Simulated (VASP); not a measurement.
Input of a VASP 6.6.1 run:

File INCAR:

```
SYSTEM = Si7B
PREC = Accurate
ENCUT = 500
EDIFF = 1E-6
ISMEAR = 0
SIGMA = 0.2
LREAL = .False.
LASPH = .True.
NELM = 120
ALGO = Normal
ISIF = 2
LWAVE = .False.
LCHARG = .False.
GGA = PE
NBANDS = 26
GGA_COMPAT = .False.
```

KPOINTS

```
regular mesh
0
Gamma
  3 3 3
  0 0 0
```

POSCAR

```
Si7B
1.0
    6.7779058670      0.0000000000      0.0000000000
    0.0000000000      6.7779058670      0.0000000000
    0.0000000000      0.0000000000      6.7779058670
Si B
7 1
Direct
    0.3360870173      0.0000000000      0.0000000000
    0.6639129827      0.0000000000      0.0000000000
    0.0000000000      0.3360870173      0.0000000000
    0.0000000000      0.6639129827      0.0000000000
    0.0000000000      0.0000000000      0.3360870173
    0.0000000000      0.0000000000      0.6639129827
    0.0000000000      0.0000000000      0.0000000000
    0.5000000000      0.5000000000      0.5000000000
```

Potentials or basis: VASP PAW PBE potentials, release 64 (Si, B).

The run is started by

```console
$ cat potpaw_PBE.64/Si/POTCAR potpaw_PBE.64/B/POTCAR > POTCAR
$ mpirun -np 1 vasp_std > vasp.out
```

What does it give for the pressure?

0.6 GPa.

Estimate the largest force.

0.033 eV/Å.

Forces on the atoms (eV/Å):
```
Si   0.033  0.000  0.000
Si  -0.033  0.000  0.000
Si   0.000  0.033  0.000
Si   0.000 -0.033  0.000
Si   0.000  0.000  0.033
Si   0.000  0.000 -0.033
Si   0.000  0.000  0.000
B    0.000  0.000  0.000
```

Caveat: an odd number of electrons without spin polarisation forces a metal; a magnetic or distorted state may lie lower.

Timing: the PBE single point behind this (8 atoms in its input) took 57 s of wall time on one MPI rank of AMD EPYC (Zen 3). The host was shared with other jobs.
